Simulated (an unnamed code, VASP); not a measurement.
## SnO2 in VASP and in the unnamed code

The input INCAR:

```
PREC = Accurate
ENCUT = 520
EDIFF = 1E-7
ISMEAR = 0
SIGMA = 0.05
LREAL = False
LASPH = True
NELM = 80
ALGO = Normal
ISIF = 2
LWAVE = False
LCHARG = False
GGA = PE
IVDW = 12
NBANDS = 35
```

Contents of KPOINTS:

```
Automatic mesh
0
Gamma
  12 12 4
```

File POSCAR:

```
SnO2
1.0
    3.2978774867      0.0000000000      0.0000000000
   -1.6489387433      2.8560456820      0.0000000000
    0.0000000000      0.0000000000      9.9928985724
Sn O
2 4
Direct
    0.0000000000      0.0000000000      0.5000000000
    0.0000000000      0.0000000000      0.0000000000
    0.6666666667      0.3333333333      0.4017901367
    0.6666666667      0.3333333333      0.0982098633
    0.3333333333      0.6666666667      0.5982098633
    0.3333333333      0.6666666667      0.9017901367
```

Input for the unnamed code:

```yaml
crystal:
  lattice:
    - [3.2978774867, 0.0, 0.0]
    - [-1.6489387433, 2.856045682, 0.0]
    - [0.0, 0.0, 9.9928985724]
  atoms:
    - { symbol: Sn, position: [0.0, 0.0, 0.5] }
    - { symbol: Sn, position: [0.0, 0.0, 0.0] }
    - { symbol: O, position: [0.6666666667, 0.3333333333, 0.4017901367] }
    - { symbol: O, position: [0.6666666667, 0.3333333333, 0.0982098633] }
    - { symbol: O, position: [0.3333333333, 0.6666666667, 0.5982098633] }
    - { symbol: O, position: [0.3333333333, 0.6666666667, 0.9017901367] }
basis:
  ecutwfc: 520.0
kpoints:
  mp_grid: { grid: [12, 12, 4] }
hamiltonian:
  xc: pbe
  dispersion: d3bj
scf:
  occupations: { method: gaussian, width: 0.05 }
output:
  forces: true
  stress: true
  eigenvalues: true
```

Alike in both runs: task single point; functional PBE; dispersion D3(BJ); k mesh 12 × 12 × 4; occupations gaussian, width 0.05 eV; no spin polarisation.

|  | VASP | unnamed code |
| --- | --- | --- |
| version | VASP 6.6.1 | unnamed code |
| potentials or method | VASP PAW PBE potentials, release 64 (Sn_d, O) | scalar-relativistic, plane waves, PAW |
| plane-wave cutoff (eV) | 520 | 520 |
| valence electrons in the cell | 52 | 52 |

```csv
,VASP,unnamed code,unnamed code less VASP
gap on the k mesh at the Fermi level (eV),1.46,1.49,+0.024
least direct gap on the mesh (eV),1.82,1.83,+0.018
pressure (GPa),-5.0,-5.5,-0.49
"traceless stress, the component that is largest in VASP (GPa)",5.40,5.75,+0.349
rms of the force components (eV/Å),0.027,0.049,+0.0218
```

Atom by atom the forces differ by 0.022 eV/Å (rms over components).

Run times:

- unnamed code: 3 s of wall time on 1 thread of an AMD EPYC 9R45 (Zen 5), started by `dft run input.yaml --threads 1 --pin off --max-ram 2048MiB --backend cpu --events-out ev --progress --plain --runs-dir out`.

Each run was timed once on a host shared with other jobs, which can slow it. A run may also have computed things that aren't shown. The unnamed code was a development build. These times show the scale of the cost.
